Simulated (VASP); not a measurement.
Input of a VASP 6.6.1 run:

File INCAR:

```
PREC = Accurate
ENCUT = 500
EDIFF = 1E-6
ISMEAR = 1
SIGMA = 0.05
LREAL = F
LASPH = T
NELM = 120
ALGO = Normal
ISIF = 2
LWAVE = F
LCHARG = F
GGA = CA
NBANDS = 30
GGA_COMPAT = F
```

Contents of KPOINTS:

```
regular mesh
0
Gamma
  5 5 5
```

Contents of POSCAR:

```
BiPt3
1.0
    4.0736019499      0.0000000000      0.0000000000
    0.0000000000      4.0736019499      0.0000000000
    0.0000000000      0.0000000000      4.0736019499
Bi Pt
1 3
Direct
    0.0000000000      0.0000000000      0.0000000000
    0.0000000000      0.5000000000      0.5000000000
    0.5000000000      0.0000000000      0.5000000000
    0.5000000000      0.5000000000      0.0000000000
```

Potentials or basis: VASP PAW LDA potentials, release 64 (Bi_d, Pt).

Command:

```sh
$ cat potpaw_LDA.64/Bi_d/POTCAR potpaw_LDA.64/Pt/POTCAR > POTCAR
$ mpirun -np 1 vasp_std > vasp.out
```

Predict the pressure.

2.7 GPa.

Predict the band gap on the k mesh.

zero (an odd number of electrons rules out a gap without spin polarisation).

Caveat: spin-orbit coupling is left out, which moves the levels of the heavy elements.

The LDA single point behind this (4 atoms in its input) needed 14 s (wall time) on one MPI rank of Intel Xeon (Emerald Rapids). The host was shared with other jobs, which can slow a run.
